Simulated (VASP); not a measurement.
**ZnCl3: single point with PBE**

ZnCl3:

```
CELL_PARAMETERS angstrom
4.56314 0.00000 0.00000
-2.28157 3.95180 0.00000
0.00000 0.00000 12.72447
ATOMIC_POSITIONS crystal
Zn 0.33333 0.66667 0.25000
Zn 0.66667 0.33333 0.75000
Cl 0.00000 0.00000 0.25000
Cl 0.00000 0.00000 0.75000
Cl 0.33333 0.66667 0.42228
Cl 0.66667 0.33333 0.92228
Cl 0.33333 0.66667 0.07772
Cl 0.66667 0.33333 0.57772
```

The cell was generated, and may not be a known phase.

| Quantity | Value |
| --- | --- |
| Program | VASP 6.6.1 |
| Task | single point |
| Functional | PBE |
| Potentials or basis | VASP PAW PBE potentials, release 64 (Zn, Cl) |
| Cutoff | 520 eV |
| k mesh | 6 × 6 × 2 |
| Occupations | gaussian, width 0.1 eV |
| Spin | no spin polarisation |

* Pressure: 0.0 GPa
* Largest force: 0.010 eV/Å
* Band gap on the k mesh: zero (bands 33 and 34 overlap by 0.39 eV)

Forces on the atoms (eV/Å):
```
Zn   0.000  0.000  0.000
Zn   0.000  0.000  0.000
Cl   0.000  0.000  0.000
Cl   0.000  0.000  0.000
Cl   0.000  0.000  0.010
Cl   0.000  0.000  0.010
Cl   0.000  0.000 -0.010
Cl   0.000  0.000 -0.010
```

Stress tensor (GPa, compression positive):
```
-0.11  0.00  0.00
 0.00 -0.11  0.00
 0.00  0.00  0.26
```

Levels at points of the mesh, in eV from the Fermi level:
```tsv
k point	band 31	band 32	band 33	band 34	band 35	band 36
(0.00, 0.00, 0.00)	-0.29	-0.29	-0.29	-0.29	3.86	4.40
(0.50, 0.00, 0.00)	-0.18	-0.07	-0.06	0.02	5.06	5.07
(0.00, 0.00, 0.50)	-0.29	-0.29	-0.29	-0.29	4.14	4.14
(0.50, 0.00, 0.50)	-0.12	-0.12	0.08	0.08	5.07	5.07
```

It took 5.2 min on 1 thread of Intel Xeon 8259CL (shared host), peak memory 0.39 GiB.
